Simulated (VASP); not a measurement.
# C (P6_3/mmc) in VASP: elastic constants with PBE+D3(BJ)

Aim: the elastic constants of C with PBE+D3(BJ).

Everything below comes from runs of VASP 6.6.1. Logs are shortened: lines on timing, memory, paths and dates and some standing lists are left out, and cuts for length are marked.

### 1 The cell of the first run

The structure is hexagonal, space group P6_3/mmc (No. 194). The conventional cell has a = 2.465 Å, b = 2.465 Å, c = 6.740 Å, α = 90.00°, β = 90.00°, γ = 120.00°. C (site symmetry -6m2) has 3 C at 1.42 Å within 1.9 Å. Within 1.9 Å of C (site symmetry -6m2) lie 3 C at 1.42 Å.

### 2 Elastic constants, PBE+D3(BJ)

Input file INCAR:

```
PREC = Accurate ; ENCUT = 600
EDIFF = 1E-8 ; ISMEAR = -1
SIGMA = 0.15 ; LREAL = F
LASPH = T ; NELM = 60
ALGO = Normal ; ISIF = 3
LWAVE = F ; LCHARG = T
GGA = PE ; IVDW = 12
NBANDS = 16 ; IBRION = 6
NFREE = 2 ; POTIM = 0.015
NSW = 1 ; KPAR = 4
```

Input file KPOINTS:

```
regular mesh
0
Gamma
  21 21 6
```

Input file POSCAR:

```
C
1.0
    2.4649823387      0.0000000000      0.0000000000
   -1.2324911694      2.1347373252      0.0000000000
    0.0000000000      0.0000000000      6.7403355157
C
4
Direct
    0.0000000000      0.0000000000      0.2500000000
    0.0000000000      0.0000000000      0.7500000000
    0.3333333333      0.6666666667      0.2500000000
    0.6666666667      0.3333333333      0.7500000000
```

Potentials or basis: VASP PAW PBE potentials, release 64 (C).

Launch:

```console
> cat potpaw_PBE.64/C/POTCAR > POTCAR
> mpirun -np 4 vasp_std > vasp.out
```

OUTCAR:

```text
PREC = Accurate
   ENCUT = 600
   EDIFF = 1E-8
   ISMEAR = -1
   LREAL = F
   LASPH = T
   NELM = 60
   ISIF = 3
   GGA = PE
   IVDW = 12
   IBRION = 6
   NFREE = 2
   POTIM = 0.015
   NSW = 1
 IVDW          = 12

 ion  position               nearest neighbor table
   1  0.000  0.000  0.250-   3 1.42   3 1.42   3 1.42
   2  0.000  0.000  0.750-   4 1.42   4 1.42   4 1.42
   3  0.333  0.667  0.250-   1 1.42   1 1.42   1 1.42
   4  0.667  0.333  0.750-   2 1.42   2 1.42   2 1.42

  LATTYP: Found a hexagonal cell.
 ALAT       =     2.4649823387
 C/A-ratio  =     2.7344356225

  Lattice vectors:

 A1 = (   2.4649823387,   0.0000000000,   0.0000000000)
 A2 = (  -1.2324911694,   2.1347373252,   0.0000000000)
 A3 = (   0.0000000000,   0.0000000000,   6.7403355157)

Analysis of symmetry for initial positions (statically):
=====================================================================
 Subroutine PRICEL returns:
 Original cell was already a primitive cell.

 Routine SETGRP: Setting up the symmetry group for a
 hexagonal supercell.

 Subroutine GETGRP returns: Found 24 space group operations
 (whereof 12 operations were pure point group operations)
 out of a pool of 24 trial point group operations.

The static configuration has the point symmetry D_3d.
 The point group associated with its full space group is D_6h.

Analysis of symmetry for dynamics (positions and initial velocities):
=====================================================================
 Subroutine PRICEL returns:
 Original cell was already a primitive cell.

 Routine SETGRP: Setting up the symmetry group for a
 hexagonal supercell.

 Subroutine GETGRP returns: Found 24 space group operations
 (whereof 12 operations were pure point group operations)
 out of a pool of 24 trial point group operations.

The dynamic configuration has the point symmetry D_3d.
 The point group associated with its full space group is D_6h.

 Subroutine INISYM returns: Found 24 space group operations
 (whereof 12 operations are pure point group operations),
 and found     1 'primitive' translations

----------------------------------------------------------------------------------------

                                     Primitive cell

  volume of cell :      35.4683

  direct lattice vectors                    reciprocal lattice vectors
     2.464982339  0.000000000  0.000000000     0.405682420  0.234220854  0.000000000
    -1.232491169  2.134737325  0.000000000     0.000000000  0.468441709  0.000000000
     0.000000000  0.000000000  6.740335516     0.000000000  0.000000000  0.148360567

  length of vectors
     2.464982339  2.464982339  6.740335516     0.468441709  0.468441709  0.148360567

  position of ions in fractional coordinates (direct lattice)
     0.000000000  0.000000000  0.250000000
     0.000000000  0.000000000  0.750000000
     0.333333333  0.666666667  0.250000000
     0.666666667  0.333333333  0.750000000

  ion indices of the primitive-cell ions
   primitive index   ion index
                 1           1
                 2           2
                 3           3
                 4           4

----------------------------------------------------------------------------------------

 KPOINTS: regular mesh

Automatic generation of k-mesh.
 Grid dimensions read from file:
 generate k-points for:   21   21    6
[... 86 lines left out ...]
  Fermi-wavevector in a.u.,A,eV,Ry     =   1.255553  2.372650 21.448391  1.576412
  Thomas-Fermi vector in A             =   2.389304
   LORBIT       =      0    0 simple, 1 ext, 2 COOP (PROOUT), +10 PAW based schemes
   GGA     = PE    functional components
   LHFCALC =     F    Hartree Fock is set to
   AEXX    =    0.0000 exact exchange contribution
   IVDW    =    12    specifies the selected vdW correction
   LEPSILON=     F    determine dielectric tensor
   LRPA    =     F    only Hartree local field effects (RPA)
 finite differences with symmetry
 non-spin polarized calculation
  energy-cutoff  :      600.00
  volume of cell :       35.47
 maximum number of plane-waves:      1215
 NGX is ok and might be reduce to    20
   NGX =  9   NGY =  9   NGZ = 27

--------------------------------------- Ionic step        1  -------------------------------------------

 number of electron      16.0000001 magnetization

 Free energy of the ion-electron system (eV)
  ---------------------------------------------------
  ext. energy  EPLUGINS =         0.00000000
  ---------------------------------------------------
  free energy    TOTEN  =       -36.85962409 eV

  energy without entropy =      -36.85478279  energy(sigma->0) =      -36.85720344

------------------------ aborting loop because EDIFF is reached ----------------------------------------

 Edisp (eV)   -0.62200

 E8    (eV) :    -0.1761
[... 111 lines left out ...]
  FREE ENERGIE OF THE ION-ELECTRON SYSTEM (eV)
  ---------------------------------------------------
  free  energy   TOTEN  =       -37.4523673509 eV

  energy  without entropy=      -37.4477226968  energy(sigma->0) =      -37.45004502

[... ionic steps 4 to 18 ...]

--------------------------------------- Ionic step       19  -------------------------------------------

 number of electron      16.0000002 magnetization

------------------------ aborting loop because EDIFF is reached ----------------------------------------
[... 79 lines left out ...]
--------------------------------------- Ionic step       21  -------------------------------------------

 number of electron      16.0000001 magnetization

 Free energy of the ion-electron system (eV)
  ---------------------------------------------------
  ext. energy  EPLUGINS =         0.00000000
  ---------------------------------------------------
  free energy    TOTEN  =       -36.85772569 eV

  energy without entropy =      -36.85288257  energy(sigma->0) =      -36.85530413

 E-fermi :   4.6497     XC(G=0): -10.2921

 val. band max:        4.6491507804   @ k =   0.3333   0.3333   0.5000
 cond. band min:       4.9670119492   @ k =   0.3333   0.3333   0.3333
 fundamental gap:      0.3178611688
 Fermi energy:         4.6497062807

 k-point     1 :       0.0000    0.0000    0.0000
  band No.  band energies     occupation
      1     -15.0099      2.00000
      2     -14.7203      2.00000
      3      -3.8570      2.00000
      4      -1.9347      2.00000
      5       1.6196      2.00000
      6       1.6196      2.00000
[... 433 lines left out ...]
      3      -2.5467      2.00000
      4      -2.4697      2.00000
      5      -2.0463      2.00000
      6      -0.8763      2.00000
[... 8 lines left out ...]
     15      16.5321      0.00000
     16      16.7464      0.00000

 [... further k-points ...]

------------------------ aborting loop because EDIFF is reached ----------------------------------------

 Edisp (eV)   -0.62200

 E8    (eV) :    -0.1762
[... 27 lines left out ...]
  FREE ENERGIE OF THE ION-ELECTRON SYSTEM (eV)
  ---------------------------------------------------
  free  energy   TOTEN  =       -37.4797279748 eV

  energy  without entropy=      -37.4748848598  energy(sigma->0) =      -37.47730642

 INTERNAL STRAIN TENSORS FROM STRAINED CELLS
 ============================================

 INTERNAL STRAIN TENSOR FOR ION    1 for displacements in x,y,z  (eV/Angst):
          X           Y           Z          XY          YZ          ZX
  --------------------------------------------------------------------------------
  x     0.00000    -0.00000    -0.00000   -11.34767     0.00000    -0.00000
  y   -11.38780    11.43988    -0.00000    -0.00017    -0.00000     0.00008
  z    -0.00000    -0.00000     0.00000     0.00000     0.00120     0.00000

 INTERNAL STRAIN TENSORS FROM DISPLACED ATOMS
 ============================================

 INTERNAL STRAIN TENSOR FOR ION    1 for displacements in x,y,z  (eV/Angst):
          X           Y           Z          XY          YZ          ZX
  --------------------------------------------------------------------------------
  x     0.00000    -0.00000    -0.00000   -11.36964     0.00000     0.00000
  y   -11.36964    11.36964    -0.00000    -0.00000     0.00000     0.00000
  z     0.00000     0.00000    -0.00000     0.00000    -0.00000     0.00000

 INTERNAL STRAIN TENSOR FOR ION    4 for displacements in x,y,z  (eV/Angst):
          X           Y           Z          XY          YZ          ZX
  --------------------------------------------------------------------------------
  x     0.00000    -0.00000    -0.00000   -11.46999     0.00000     0.00000
  y   -11.46999    11.46999    -0.00000    -0.00000     0.00000     0.00000
  z     0.00000     0.00000    -0.00000     0.00000    -0.00000    -0.00000

 Eigenvectors and eigenvalues of the dynamical matrix
 ----------------------------------------------------

   1 f  =   46.936050 THz   294.907899 2PiTHz 1565.618100 cm-1   194.111818 meV
             X         Y         Z           dx          dy          dz
      0.000000  0.000000  1.685084     0.332484   -0.373450   -0.000000
      0.000000  0.000000  5.055252     0.332484   -0.373450   -0.000000
     -0.000000  1.423158  1.685084    -0.332470    0.373434   -0.000000
      1.232491  0.711579  5.055252    -0.332470    0.373434    0.000000
[... 71 lines left out ...]
  12 f/i=    0.001128 THz     0.007087 2PiTHz    0.037624 cm-1     0.004665 meV
             X         Y         Z           dx          dy          dz
      0.000000  0.000000  1.685084    -0.000000   -0.000000    0.499978
      0.000000  0.000000  5.055252    -0.000000   -0.000000    0.499978
     -0.000000  1.423158  1.685084    -0.000000   -0.000000    0.500022
      1.232491  0.711579  5.055252    -0.000000   -0.000000    0.500022

--------------------------------------------------------------------------------------------------------

 ELASTIC MODULI CONTR FROM IONIC RELAXATION (kBar)
 Direction    XX          YY          ZZ          XY          YZ          ZX
 --------------------------------------------------------------------------------
 XX        -225.5141    225.5141      0.0000      0.0000      0.0000     -0.0000
 YY         225.5141   -225.5141     -0.0000      0.0000     -0.0000      0.0000
 ZZ           0.0000     -0.0000     -0.0000     -0.0000     -0.0000     -0.0000
 XY           0.0000      0.0000     -0.0000   -225.5141     -0.0000      0.0000
 YZ           0.0000     -0.0000     -0.0000     -0.0000     -0.0000      0.0000
 ZX          -0.0000      0.0000     -0.0000      0.0000      0.0000     -0.0000
 --------------------------------------------------------------------------------

 TOTAL ELASTIC MODULI (kBar)
 Direction    XX          YY          ZZ          XY          YZ          ZX
 --------------------------------------------------------------------------------
 XX       10884.5801   2182.5636    -41.2195     -0.0000      0.0000      0.0000
 YY        2182.5636  10884.5801    -41.2195     -0.0000      0.0000      0.0000
 ZZ         -41.2195    -41.2195    319.9586      0.0000     -0.0000      0.0000
 XY          -0.0000     -0.0000      0.0000   4351.0082     -0.0000      0.0000
 YZ           0.0000     -0.0000     -0.0000     -0.0000     29.6979     -0.0000
 ZX           0.0000      0.0000      0.0000      0.0000     -0.0000     29.6981
 --------------------------------------------------------------------------------
```

Wall time 25 min (4 MPI ranks of Oxide Virtual Turin-like, shared host); peak memory 0.82 GiB.

Results:

```yaml
Voigt_bulk_modulus: 292 GPa
Highest_phonon_frequency_at_Γ: 1566 cm⁻¹
Dispersion_energy_per_atom: -0.155 eV
```

Phonon frequencies in cm⁻¹ (negative: imaginary):
```tsv
q point	frequencies
(0.000, 0.000, 0.000)	0 0 0 40 40 124 865 869 1560 1560 1566 1566
```

Elastic tensor in Voigt notation (GPa, in the Cartesian axes of the cell as first typed):
```
1089  218   -4    0    0    0
 218 1089   -4    0    0    0
  -4   -4   32    0    0    0
   0    0    0    3    0    0
   0    0    0    0    3    0
   0    0    0    0    0  435
```

Clamped-ion elastic tensor (GPa):
```
1111  196   -4    0    0    0
 196 1111   -4    0    0    0
  -4   -4   32    0    0    0
   0    0    0    3    0    0
   0    0    0    0    3    0
   0    0    0    0    0  458
```

On the elastic constants: the pressures along x, y and z are 0.19, 0.19 and −0.32 GPa, from the first "in kB" line of OUTCAR. With IBRION = 6, VASP's tables follow a convention in which the nine constants of the upper-left block (C11, C12, …, C33) lack the cell's pressure, while stability, moduli and sound speeds follow from the slopes of stress against strain, which include it. So each of those nine had the mean of the pressures along its two axes added, and the others, such as C44, are unchanged. For a stress that isn't hydrostatic this is approximate, and the constants may still be off by about 0.51 GPa. That makes C11 1089 GPa in place of 1088. The table in the OUTCAR excerpt is as VASP printed it.
